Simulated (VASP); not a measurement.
# ZnS (P6_3mc) in VASP: notebook

The runs below take ZnS through electric field gradients, with PBE.

Program: VASP 6.6.1. These are calculated values, not measurements. Logs are shortened: lines on timing, memory, paths and dates and some standing lists are left out, and cuts for length are marked.

### Step 1. The cell of the first run

The structure is hexagonal, space group P6_3mc (No. 186). Conventional cell: a = 3.811 Å, b = 3.811 Å, c = 6.047 Å, α = 90.00°, β = 90.00°, γ = 120.00°. Zn (site symmetry 3m) has 4 S at 2.31 to 2.33 Å within 3.0 Å. S (site symmetry 3m) has 4 Zn at 2.31 to 2.33 Å within 3.0 Å.

### Step 2. Electric field gradients, PBE (zz strain of -3 %)

The input, INCAR:

```
SYSTEM = ZnS
ALGO = Normal
EDIFF = 1E-8
ENCUT = 400
GGA = PE
GGA_COMPAT = .FALSE.
ISIF = 2
ISMEAR = -1
LASPH = .TRUE.
LCHARG = .FALSE.
LEFG = .TRUE.
LREAL = .FALSE.
LWAVE = .FALSE.
NBANDS = 26
NELM = 120
PREC = Accurate
SIGMA = 0.03
```

The input, KPOINTS:

```
k-points
0
G
  8 8 5
  0 0 0
```

The input, POSCAR:

```
ZnS
1.0
    3.8109987816      0.0000000000      0.0000000000
   -1.9054993908      3.3004217586      0.0000000000
    0.0000000000      0.0000000000      6.0469800000
Zn S
2 2
Direct
    0.3333333333      0.6666666667      0.0000000000
    0.6666666667      0.3333333333      0.5000000000
    0.3333333333      0.6666666667      0.3850000000
    0.6666666667      0.3333333333      0.8850000000
```

Potentials or basis: VASP PAW PBE potentials, release 64 (Zn, S).

The run is started by

```sh
$ cat potpaw_PBE.64/Zn/POTCAR potpaw_PBE.64/S/POTCAR > POTCAR
$ mpirun -np 1 vasp_std > vasp.out
```

OUTCAR:

```text
SYSTEM = ZnS
   EDIFF = 1E-8
   ENCUT = 400
   GGA = PE
   ISIF = 2
   ISMEAR = -1
   LASPH = .TRUE.
   LREAL = .FALSE.
   NELM = 120
   PREC = Accurate

 ion  position               nearest neighbor table
   1  0.333  0.667  0.000-   4 2.31   4 2.31   4 2.31   3 2.33
   2  0.667  0.333  0.500-   3 2.31   3 2.31   3 2.31   4 2.33
   3  0.333  0.667  0.385-   2 2.31   2 2.31   2 2.31   1 2.33
   4  0.667  0.333  0.885-   1 2.31   1 2.31   1 2.31   2 2.33

  LATTYP: Found a hexagonal cell.
 ALAT       =     3.8109987816
 C/A-ratio  =     1.5867179043

  Lattice vectors:

 A1 = (   3.8109987816,   0.0000000000,   0.0000000000)
 A2 = (  -1.9054993908,   3.3004217586,   0.0000000000)
 A3 = (   0.0000000000,   0.0000000000,   6.0469800000)

Analysis of symmetry for initial positions (statically):
=====================================================================
 Subroutine PRICEL returns:
 Original cell was already a primitive cell.

 Routine SETGRP: Setting up the symmetry group for a
 hexagonal supercell.

 Subroutine GETGRP returns: Found 12 space group operations
 (whereof  6 operations were pure point group operations)
 out of a pool of 24 trial point group operations.

The static configuration has the point symmetry C_3v.
 The point group associated with its full space group is C_6v.

Analysis of symmetry for dynamics (positions and initial velocities):
=====================================================================
 Subroutine PRICEL returns:
 Original cell was already a primitive cell.

 Routine SETGRP: Setting up the symmetry group for a
 hexagonal supercell.

 Subroutine GETGRP returns: Found 12 space group operations
 (whereof  6 operations were pure point group operations)
 out of a pool of 24 trial point group operations.

The dynamic configuration has the point symmetry C_3v.
 The point group associated with its full space group is C_6v.

 Subroutine INISYM returns: Found 12 space group operations
 (whereof  6 operations are pure point group operations),
 and found     1 'primitive' translations

----------------------------------------------------------------------------------------

                                     Primitive cell

  volume of cell :      76.0583

  direct lattice vectors                    reciprocal lattice vectors
     3.810998782  0.000000000  0.000000000     0.262398405  0.151495789  0.000000000
    -1.905499391  3.300421759  0.000000000     0.000000000  0.302991579  0.000000000
     0.000000000  0.000000000  6.046980000     0.000000000  0.000000000  0.165371805

  length of vectors
     3.810998782  3.810998782  6.046980000     0.302991579  0.302991579  0.165371805

  position of ions in fractional coordinates (direct lattice)
     0.333333333  0.666666667  0.000000000
     0.666666667  0.333333333  0.500000000
     0.333333333  0.666666667  0.385000000
     0.666666667  0.333333333  0.885000000

  ion indices of the primitive-cell ions
   primitive index   ion index
                 1           1
                 2           2
                 3           3
                 4           4

----------------------------------------------------------------------------------------

 KPOINTS: k-points

Automatic generation of k-mesh.
 Grid dimensions read from file:
 generate k-points for:    8    8    5

 Generating k-lattice:

  Cartesian coordinates                     Fractional coordinates (reciprocal lattice)
     0.032799801  0.018936974  0.000000000     0.125000000  0.000000000  0.000000000
     0.000000000  0.037873947  0.000000000     0.000000000  0.125000000  0.000000000
     0.000000000  0.000000000  0.033074361     0.000000000  0.000000000  0.200000000

  Length of vectors
     0.037873947  0.037873947  0.033074361

  Shift w.r.t. Gamma in fractional coordinates (k-lattice)
     0.000000000  0.000000000  0.000000000

 Subroutine IBZKPT returns following result:
 ===========================================

 Found     30 irreducible k-points:

 Following reciprocal coordinates:
            Coordinates               Weight
  0.000000  0.000000  0.000000      1.000000
  0.125000 -0.000000  0.000000      6.000000
  0.250000 -0.000000  0.000000      6.000000
  0.375000 -0.000000  0.000000      6.000000
  0.500000 -0.000000  0.000000      3.000000
  0.125000  0.125000  0.000000      6.000000
[... 16 lines left out ...]
  0.250000 -0.000000  0.400000     12.000000
  0.375000 -0.000000  0.400000     12.000000
 [... further k-points ...]
   k-points           NKPTS =     30   k-points in BZ     NKDIM =     30   number of bands    NBANDS=     26
   number of dos      NEDOS =    301   number of ions     NIONS =      4
   total plane-waves  NPLWV =  31360
   dimension x,y,z NGX =    28 NGY =   28 NGZ =   40
   dimension x,y,z NGXF=    56 NGYF=   56 NGZF=   80
   ions per type =               2   2
   NGX,Y,Z   is equivalent  to a cutoff of  12.21, 12.21, 11.00 a.u.
   NGXF,Y,Z  is equivalent  to a cutoff of  24.43, 24.43, 21.99 a.u.
 SYSTEM =  ZnS
   PREC   = accura    normal or accurate (medium, high low for compatibility)
   ISTART =      0    job   : 0-new  1-cont  2-samecut
   ICHARG =      2    charge: 1-file 2-atom 10-const
   ISPIN  =      1    spin polarized calculation?
   LNONCOLLINEAR =      F non collinear calculations
   LSORBIT =      F    spin-orbit coupling
   LASPH  =      T    aspherical Exc in radial PAW
   ENCUT  =  400.0 eV  29.40 Ry    5.42 a.u.   6.21  6.21  9.86*2*pi/ulx,y,z
   NELM   =    120;   NELMIN=  2; NELMDL= -5     # of ELM steps
   EDIFF  = 0.1E-07   stopping-criterion for ELM
   LREAL  =      F    real-space projection
   EDIFFG = 0.1E-06   stopping-criterion for IOM
   NSW    =      0    number of steps for IOM
   IBRION =     -1    ionic relax: 0-MD 1-quasi-New 2-CG
   NFREE  =      0    steps in history (QN), initial steepest desc. (CG)
   ISIF   =      2    stress and relaxation
   ISYM   =      2    0-nonsym 1-usesym 2-fastsym
   POTIM  = 0.5000    time-step for ionic-motion
   TEBEG  =    0.0;   TEEND  =   0.0 temperature during run
   PSTRESS=    0.0 pullay stress
   NELECT =      36.0000    total number of electrons
   NUPDOWN=      -1.0000    fix difference up-down
   EMIN   =  10.00;   EMAX   =-10.00  energy-range for DOS
   EFERMI =   0.00;   METHOD = LEGACY
   ISMEAR =    -1;   SIGMA  =   0.03  broadening in eV -4-tet -1-fermi 0-gaus
   EFERMI_NEDOS =   21; number of points for ismear=-14 and -15
   IALGO  =     38    algorithm
   IMIX   =      4    mixing-type and parameters
     AMIX     =   0.40;   BMIX     =  1.00
     AMIX_MAG =   1.60;   BMIX_MAG =  1.00
  volume/ion in A,a.u.               =      19.01       128.32
  Fermi-wavevector in a.u.,A,eV,Ry     =   1.275832  2.410972 22.146838  1.627747
  Thomas-Fermi vector in A             =   2.408522
   LORBIT       =      0    0 simple, 1 ext, 2 COOP (PROOUT), +10 PAW based schemes
   GGA     = PE    functional components
   LHFCALC =     F    Hartree Fock is set to
   AEXX    =    0.0000 exact exchange contribution
   IVDW    =     0    specifies the selected vdW correction
   LEPSILON=     F    determine dielectric tensor
   LRPA    =     F    only Hartree local field effects (RPA)
 non-spin polarized calculation
  energy-cutoff  :      400.00
  volume of cell :       76.06
 maximum number of plane-waves:      1389
 NGX is ok and might be reduce to    28

 number of electron      35.9999962 magnetization

 Free energy of the ion-electron system (eV)
  ---------------------------------------------------
  ext. energy  EPLUGINS =         0.00000000
  ---------------------------------------------------
  free energy    TOTEN  =       -13.59758300 eV

  energy without entropy =      -13.59758300  energy(sigma->0) =      -13.59758300

 E-fermi :   3.1023     XC(G=0):  -9.7956

 val. band max:        2.5103414819   @ k =   0.0000   0.0000   0.0000
 cond. band min:       4.8552172695   @ k =   0.0000   0.0000   0.0000
 fundamental gap:      2.3448757876
 Fermi energy:         3.1022507023

 k-point     1 :       0.0000    0.0000    0.0000
  band No.  band energies     occupation
      1     -10.9533      2.00000
      2      -9.8941      2.00000
      3      -4.0169      2.00000
      4      -4.0169      2.00000
      5      -3.9677      2.00000
      6      -3.9423      2.00000
[... 685 lines left out ...]
     25      11.5992      0.00000
     26      11.8753      0.00000

 [... further k-points ...]
[... 5 lines left out ...]
  --------------------------------------------------------------------------------------
  -------------------------------------------------------------------------------------
  Total        1.8952040      1.8952040      2.8917577      0.0000000      0.0000000      0.0000000
  in kB       39.9226867     39.9226867     60.9152028      0.0000000      0.0000000      0.0000000
  external PRESSURE =      46.9201920 kB  Pullay stress =       0.0000000 kB

 VOLUME and BASIS-vectors are now :
 -----------------------------------------------------------------------------
  energy-cutoff  :      400.00
  volume of cell :       76.06
      direct lattice vectors                 reciprocal lattice vectors
     3.810998782  0.000000000  0.000000000     0.262398405  0.151495789  0.000000000
    -1.905499391  3.300421759  0.000000000     0.000000000  0.302991579  0.000000000
     0.000000000  0.000000000  6.046980000     0.000000000  0.000000000  0.165371805

 POSITION                                       TOTAL-FORCE (eV/Angst)
 -----------------------------------------------------------------------------------
     -0.00000      2.20028      0.00000         0.000000      0.000000      0.144357
      1.90550      1.10014      3.02349         0.000000      0.000000      0.144357
     -0.00000      2.20028      2.32809        -0.000000      0.000000     -0.144357
      1.90550      1.10014      5.35158        -0.000000      0.000000     -0.144357
 -----------------------------------------------------------------------------------
    total drift:                               -0.000000     -0.000001      0.001820

  FREE ENERGIE OF THE ION-ELECTRON SYSTEM (eV)
  ---------------------------------------------------
  free  energy   TOTEN  =       -13.5975829982 eV

  energy  without entropy=      -13.5975829982  energy(sigma->0) =      -13.59758300

 Electric field gradients (V/A^2)
---------------------------------------------------------------------
 ion       V_xx      V_yy      V_zz      V_xy      V_xz      V_yz
---------------------------------------------------------------------
   1      -3.063    -3.057     6.120     0.006     0.000    -0.000
   2      -3.063    -3.057     6.120     0.006    -0.000     0.000
   3       5.346     5.345   -10.691    -0.000     0.000    -0.000
   4       5.346     5.345   -10.691    -0.000    -0.000     0.000
---------------------------------------------------------------------

 Electric field gradients after diagonalization (V/A^2)
 (convention: |V_zz| > |V_xx| > |V_yy|)
----------------------------------------------------------------------
 ion       V_xx      V_yy      V_zz     asymmetry (V_yy - V_xx)/ V_zz
----------------------------------------------------------------------
   1      -3.066    -3.053     6.120       0.002
   2      -3.066    -3.053     6.120       0.002
   3       5.346     5.345   -10.691       0.000
   4       5.346     5.345   -10.691       0.000
----------------------------------------------------------------------

           NMR quadrupolar parameters

 Cq : quadrupolar parameter    Cq=e*Q*V_zz/h
 eta: asymmetry parameters     (V_yy - V_xx)/ V_zz
 Q  : nuclear electric quadrupole moment in mb (millibarn)
----------------------------------------------------------------------
 ion       Cq(MHz)       eta       Q (mb)
----------------------------------------------------------------------
   1       0.015       0.002       1.000
   2       0.015       0.002       1.000
   3      -0.026       0.000       1.000
   4      -0.026       0.000       1.000
----------------------------------------------------------------------
```

Run time: 42 s. Hardware: 1 thread of Intel Xeon Platinum 8375C at 2.90GHz (Ice Lake), shared host; peak memory 0.18 GiB.

What came out:

| Property | Result |
| --- | --- |
| Free energy | -13.5976 eV |
| Pressure | 4.7 GPa |
| Largest force | 0.144 eV/Å |
| Band gap on the k mesh | 2.34 eV |
| Largest electric field gradient by atom | Zn +6.1; S -10.7 V/Å² |

Forces in eV/Å, atoms in the order of the input:
```
Zn   0.000  0.000  0.144
Zn   0.000  0.000  0.144
S    0.000  0.000 -0.144
S    0.000  0.000 -0.144
```

Levels at points of the mesh, in eV from the valence-band top:
| k point | band 14 | band 15 | band 16 | band 17 | band 18 | band 19 | band 20 | band 21 | band 22 | band 23 |
| --- | --- | --- | --- | --- | --- | --- | --- | --- | --- | --- |
| (0.00, 0.00, 0.00) | -1.08 | -1.08 | -0.10 | -0.10 | 0.00 | 2.34 | 2.77 | 6.09 | 6.09 | 6.88 |
| (0.50, 0.00, 0.00) | -4.30 | -3.39 | -2.51 | -1.72 | -1.05 | 3.40 | 4.34 | 5.24 | 6.97 | 7.77 |

Electric field gradients, principal values (V/Å²):
| atom | least | middle | greatest (by size) |
| --- | --- | --- | --- |
| 1 Zn | -3.053 | -3.066 | 6.120 |
| 2 Zn | -3.053 | -3.066 | 6.120 |
| 3 S | 5.345 | 5.346 | -10.691 |
| 4 S | 5.345 | 5.346 | -10.691 |

Caveat: the cell differs from its parent crystal (zz strain of -3 %); the cell stands under pressure; without QUAD_EFG the Cq values of the log hold for a quadrupole moment of 1 mb, not for the nuclei.

(Part 1 of 2 ends here.)
